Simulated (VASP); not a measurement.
# ZrO5 (P-62m) in VASP: single point with PBE

Aim: the single point of ZrO5 with PBE.

Program: VASP 6.6.1. These are calculated values, not measurements. Logs are shortened: lines on timing, memory, paths and dates and some standing lists are left out, and cuts for length are marked.

### Step 1. The cell of the first run

Symmetry: P-62m, No. 189, hexagonal system. Conventional cell: a = 3.829 Å, b = 3.829 Å, c = 4.949 Å, α = 90.00°, β = 90.00°, γ = 120.00°. Within 2.9 Å of Zr (site symmetry -62m) lie 12 O at 2.21 to 2.64 Å. O (site symmetry m2m) has 2 O at 1.58 Å within 2.1 Å. Within 2.9 Å of O (site symmetry -6) lie 3 Zr at 2.21 Å and 9 O at 2.21 to 2.89 Å.

The cell was generated, and may not be a known phase.

### Step 2. Single point, PBE, collinear spin

Input file INCAR:

```
ALGO     = Normal         # electronic algorithm
EDIFF    = 1E-6           # SCF threshold, eV
ENCUT    = 600            # plane-wave cutoff, eV
GGA      = PE             # functional
GGA_COMPAT= False        
ISIF     = 2              # what is computed and relaxed
ISMEAR   = 0              # smearing method
ISPIN    = 2              # spin polarisation
LASPH    = True           # aspherical terms in the spheres
LCHARG   = True           # write CHGCAR
LELF     = True           # ELF
LMAXMIX  = 4              # l up to which the mixer works
LORBIT   = 11             # projections on sites
LREAL    = False          # projectors in reciprocal space
LVHAR    = True         
LWAVE    = False          # write WAVECAR
MAGMOM   = 1 0 0 0 0 0    # initial moments
NBANDS   = 34             # bands
NELM     = 200            # most SCF steps
PREC     = Accurate       # precision mode
SIGMA    = 0.1            # smearing width, eV
```

Input file KPOINTS:

```
k-points
0
Gamma
  6 6 4
```

Input file POSCAR:

```
ZrO5
1.0
    3.8291667988      0.0000000000      0.0000000000
   -1.9145833994      3.3161557231      0.0000000000
    0.0000000000      0.0000000000      4.9491230062
Zr O
1 5
Direct
    0.0000000000      0.0000000000      0.5000000000
    0.7619565770      0.0000000000      0.0000000000
    0.2380434230      0.2380434230      0.0000000000
    0.0000000000      0.7619565770      0.0000000000
    0.6666666667      0.3333333333      0.5000000000
    0.3333333333      0.6666666667      0.5000000000
```

Potentials or basis: VASP PAW PBE potentials, release 64 (Zr_sv, O).

On the command line:

```sh
$ cat potpaw_PBE.64/Zr_sv/POTCAR potpaw_PBE.64/O/POTCAR > POTCAR
$ mpirun -np 1 vasp_std > vasp.out
```

OUTCAR:

```text
EDIFF = 1E-6
   ENCUT = 600
   GGA = PE
   ISIF = 2
   ISMEAR = 0
   ISPIN = 2
   LASPH = True
   LORBIT = 11
   LREAL = False
   NELM = 200
   PREC = Accurate

 ion  position               nearest neighbor table
   1  0.000  0.000  0.500-   5 2.21   6 2.21   5 2.21   6 2.21   5 2.21   6 2.21   2 2.64   2 2.64
                             3 2.64   4 2.64   4 2.64   3 2.64
   2  0.762  0.000  0.000-   3 1.58   4 1.58   1 2.64   1 2.64
   3  0.238  0.238  0.000-   2 1.58   4 1.58   1 2.64   1 2.64
   4  0.000  0.762  0.000-   2 1.58   3 1.58   1 2.64   1 2.64
   5  0.667  0.333  0.500-   1 2.21   1 2.21   1 2.21
   6  0.333  0.667  0.500-   1 2.21   1 2.21   1 2.21

  LATTYP: Found a hexagonal cell.
 ALAT       =     3.8291667988
 C/A-ratio  =     1.2924803923

  Lattice vectors:

 A1 = (   3.8291667988,   0.0000000000,   0.0000000000)
 A2 = (  -1.9145833994,   3.3161557231,   0.0000000000)
 A3 = (   0.0000000000,   0.0000000000,   4.9491230062)

Analysis of symmetry for initial positions (statically):
=====================================================================
 Subroutine PRICEL returns:
 Original cell was already a primitive cell.

 Routine SETGRP: Setting up the symmetry group for a
 hexagonal supercell.

 Subroutine GETGRP returns: Found 12 space group operations
 (whereof 12 operations were pure point group operations)
 out of a pool of 24 trial point group operations.

The static configuration has the point symmetry D_3h.

Analysis of symmetry for dynamics (positions and initial velocities):
=====================================================================
 Subroutine PRICEL returns:
 Original cell was already a primitive cell.

 Routine SETGRP: Setting up the symmetry group for a
 hexagonal supercell.

 Subroutine GETGRP returns: Found 12 space group operations
 (whereof 12 operations were pure point group operations)
 out of a pool of 24 trial point group operations.

The dynamic configuration has the point symmetry D_3h.

Analysis of structural, dynamic, and magnetic symmetry:
=====================================================================
 Subroutine PRICEL returns:
 Original cell was already a primitive cell.

 Routine SETGRP: Setting up the symmetry group for a
 hexagonal supercell.

 Subroutine GETGRP returns: Found 12 space group operations
 (whereof 12 operations were pure point group operations)
 out of a pool of 24 trial point group operations.
[... 138 lines left out ...]
  energy-cutoff  :      600.00
  volume of cell :       62.84
 maximum number of plane-waves:      2132
 NGX is ok and might be reduce to    32

 number of electron      41.9999988 magnetization      -0.0014230

 number of electron      41.9999988 magnetization       0.0369401

 Free energy of the ion-electron system (eV)
  ---------------------------------------------------
  ext. energy  EPLUGINS =         0.00000000
  ---------------------------------------------------
  free energy    TOTEN  =       -36.76166580 eV

  energy without entropy =      -36.73402478  energy(sigma->0) =      -36.74784529

 E-fermi :   5.0185     XC(G=0): -11.1446

 val. band max:        4.9910764254   @ k =   0.1667   0.1667   0.0000
 cond. band min:       5.0276085424   @ k =   0.3333  -0.0000   0.0000
 fundamental gap:      0.0365321170
 Fermi energy:         5.0185254098

 spin component 1

 k-point     1 :       0.0000    0.0000    0.0000
  band No.  band energies     occupation
      1     -43.9446      1.00000
      2     -22.2677      1.00000
      3     -21.6719      1.00000
      4     -21.6719      1.00000
      5     -20.6011      1.00000
      6     -13.2101      1.00000
[... 745 lines left out ...]
     32      17.6761      0.00000
     33      17.9007      0.00000
 Fermi energy:         5.0185254098

 spin component 2

 k-point     1 :       0.0000    0.0000    0.0000
  band No.  band energies     occupation
      1     -43.9444      1.00000
      2     -22.2687      1.00000
      3     -21.6712      1.00000
      4     -21.6712      1.00000
      5     -20.6033      1.00000
      6     -13.1803      1.00000
[... 745 lines left out ...]
     32      17.6789      0.00000
     33      17.9079      0.00000
 [bands above 33 left out]

------------------------ aborting loop because EDIFF is reached ----------------------------------------

  FORCE on cell =-STRESS in cart. coord.  units (eV):
  Direction    XX          YY          ZZ          XY          YZ          ZX
  --------------------------------------------------------------------------------------
  -------------------------------------------------------------------------------------
  Total        0.3013062      0.3013062     -0.1190690      0.0000000     -0.0000000      0.0000000
  in kB        7.6815924      7.6815924     -3.0355807      0.0000000     -0.0000000      0.0000000
  external PRESSURE =       4.1092013 kB  Pullay stress =       0.0000000 kB

 VOLUME and BASIS-vectors are now :
 -----------------------------------------------------------------------------
  energy-cutoff  :      600.00
  volume of cell :       62.84
      direct lattice vectors                 reciprocal lattice vectors
     3.829166799  0.000000000  0.000000000     0.261153419  0.150776997  0.000000000
    -1.914583399  3.316155723  0.000000000     0.000000000  0.301553993  0.000000000
     0.000000000  0.000000000  4.949123006     0.000000000  0.000000000  0.202056000

 POSITION                                       TOTAL-FORCE (eV/Angst)
 -----------------------------------------------------------------------------------
      0.00000      0.00000      2.47456        -0.000000      0.000000      0.000000
      2.91766      0.00000      0.00000        -0.251809      0.000000      0.000000
      0.45575      0.78939      0.00000         0.125904      0.218073     -0.000000
     -1.45883      2.52677      0.00000         0.125904     -0.218073      0.000000
      1.91458      1.10539      2.47456        -0.000000      0.000000      0.000000
     -0.00000      2.21077      2.47456        -0.000000      0.000000      0.000000
 -----------------------------------------------------------------------------------
    total drift:                                0.000000      0.000000     -0.000000

  FREE ENERGIE OF THE ION-ELECTRON SYSTEM (eV)
  ---------------------------------------------------
  free  energy   TOTEN  =       -36.7616658007 eV

  energy  without entropy=      -36.7340247834  energy(sigma->0) =      -36.74784529

 total charge

# of ion       s       p       d       tot
------------------------------------------
    1        2.131   6.012   1.302   9.445
    2        1.634   3.124   0.000   4.758
    3        1.634   3.124   0.000   4.758
    4        1.634   3.124   0.000   4.758
    5        1.585   3.389   0.000   4.974
    6        1.585   3.389   0.000   4.974
--------------------------------------------------
tot         10.202  22.164   1.302  33.668

 magnetization (x)

# of ion       s       p       d       tot
------------------------------------------
    1       -0.000   0.001  -0.000   0.000
    2       -0.000  -0.001   0.000  -0.001
    3       -0.000  -0.001   0.000  -0.001
    4       -0.000  -0.001   0.000  -0.001
    5        0.000   0.019   0.000   0.019
    6        0.000   0.019   0.000   0.019
--------------------------------------------------
tot          0.000   0.034  -0.000   0.034
```

OSZICAR:

```text
N       E                     dE             d eps       ncg     rms          rms(c)
DAV:   1     0.318433397946E+03    0.31843E+03   -0.25197E+04  2856   0.136E+03
DAV:   2    -0.259102380262E+02   -0.34434E+03   -0.32759E+03  3358   0.346E+02
DAV:   3    -0.460756693743E+02   -0.20165E+02   -0.19945E+02  4172   0.781E+01
[... 12 lines left out ...]
DAV:  16    -0.367617838861E+02   -0.30966E-04   -0.24326E-05  3432   0.202E-02    0.820E-02
DAV:  17    -0.367616467929E+02    0.13709E-03   -0.51667E-04  3152   0.845E-02    0.424E-02
DAV:  18    -0.367616589910E+02   -0.12198E-04   -0.70827E-05  3392   0.366E-02    0.235E-02
DAV:  19    -0.367616663776E+02   -0.73867E-05   -0.74245E-06  3082   0.152E-02    0.287E-02
DAV:  20    -0.367616658007E+02    0.57694E-06   -0.46206E-07  1666   0.334E-03
   1 F= -.36761666E+02 E0= -.36747845E+02  d E =-.276410E-01  mag=     0.0334
```

stdout:

```text
POSCAR found type information on POSCAR ZrO
 POSCAR found :  2 types and       6 ions
 scaLAPACK will be used
 LDA part: xc-table for (Slater+PW92), standard interpolation
 POSCAR, INCAR and KPOINTS ok, starting setup
 FFT: planning ... GRIDC
 FFT: planning ... GRID_SOFT
 FFT: planning ... GRID
 WAVECAR not read
 entering main loop
```

Wall time 4.1 min (1 thread of Intel Xeon 8481C, shared host); peak memory 0.27 GiB.

What came out:

* Free energy: -36.7617 eV
* Pressure: 0.4 GPa
* Largest force: 0.252 eV/Å
* Band gap on the k mesh: zero (filled and empty bands overlap)
* Net moment: 0.04 μB per cell
* Valence electrons inside the program's atomic spheres: Zr 9.45; O 4.76, 4.97 (each value once)

Forces in eV/Å, atoms in the order of the input:
```
Zr   0.000  0.000  0.000
O   -0.252  0.000  0.000
O    0.126  0.218  0.000
O    0.126 -0.218  0.000
O    0.000  0.000  0.000
O    0.000  0.000  0.000
```

Levels at points of the mesh, in eV from the Fermi level:
Spin up:
| k point | band 17 | band 18 | band 19 | band 20 | band 21 | band 22 | band 23 | band 24 | band 25 | band 26 |
| --- | --- | --- | --- | --- | --- | --- | --- | --- | --- | --- |
| (0.00, 0.00, 0.00) | -2.95 | -2.35 | -0.96 | -0.22 | 0.31 | 0.31 | 2.20 | 2.20 | 2.77 | 3.57 |
| (0.50, 0.00, 0.00) | -3.26 | -1.39 | -1.25 | -1.12 | -0.60 | -0.28 | 0.69 | 1.54 | 3.16 | 3.38 |
| (0.00, 0.00, 0.50) | -2.58 | -2.58 | -1.33 | 0.21 | 0.36 | 0.36 | 2.20 | 2.20 | 2.97 | 2.97 |
| (0.50, 0.00, 0.50) | -3.06 | -2.55 | -1.38 | -1.12 | -0.53 | -0.07 | 0.67 | 1.52 | 2.65 | 4.57 |
Spin down:
```
           k point  band 17  band 18  band 19  band 20  band 21  band 22  band 23  band 24  band 25  band 26
(0.00, 0.00, 0.00)    -2.95    -2.34    -0.96    -0.20     0.35     0.35     2.20     2.20     2.77     3.57
(0.50, 0.00, 0.00)    -3.26    -1.36    -1.24    -1.10    -0.56    -0.28     0.69     1.54     3.16     3.38
(0.00, 0.00, 0.50)    -2.58    -2.58    -1.33     0.22     0.40     0.40     2.20     2.20     2.97     2.97
(0.50, 0.00, 0.50)    -3.05    -2.55    -1.36    -1.10    -0.49    -0.07     0.66     1.51     2.65     4.57
```

The gap in the log of VASP goes by the Fermi energy; the results here count the filled bands.